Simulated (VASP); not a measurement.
Write the native input for VASP 6.6.1 that does the following.

```yaml
Task: single point
Functional: BLYP
Potentials_or_basis: VASP PAW PBE potentials, release 64 (Ni)
Cutoff: 520 eV
k_mesh: 12 × 12 × 12
Occupations: fermi-dirac, width 0.1 eV
Spin: no spin polarisation
Dipole_correction: no
Further_INCAR_settings: ALGO = Normal; EDIFF = 1e-06; NBANDS = 17
```

The structure of Ni lies in POSCAR:

```
Ni
1.0
    0.0000000000      2.6603976404      2.6603976404
    2.6603976404      0.0000000000      2.6603976404
    2.6603976404      2.6603976404      0.0000000000
Ni
2
Direct
    0.1250000000      0.1250000000      0.1250000000
    0.8750000000      0.8750000000      0.8750000000
```

This isn't the form of Ni at room conditions, which is fcc.

The input as run:

INCAR

```
AGGAC = 1.0
AGGAX = 1.0
ALDAC = 0.0
ALDAX = 1.0
ALGO = Normal
EDIFF = 1E-6
ENCUT = 520
GGA = B5
ISIF = 2
ISMEAR = -1
LASPH = True
LCHARG = False
LREAL = False
LWAVE = False
NBANDS = 17
NELM = 60
PREC = Accurate
SIGMA = 0.1
```

KPOINTS

```
k-points
0
Gamma
  12 12 12
```

Potentials or basis: VASP PAW PBE potentials, release 64 (Ni).

Run with:

```bash
$ cat potpaw_PBE.64/Ni/POTCAR > POTCAR
$ mpirun -np 1 vasp_std > vasp.out
```

Results of the run:

| Item | Value |
| --- | --- |
| Pressure | -4.8 GPa |
| Band gap on the k mesh | zero (bands 10 and 11 overlap by 0.25 eV) |

Caveat: the cell stands under tension; the PAW data sets were made with another functional, which shifts forces and pressure a little; the run has no spin polarisation.

Wall time 85 s on 1 thread of Intel Xeon 8259CL (shared host), peak memory 0.17 GiB.
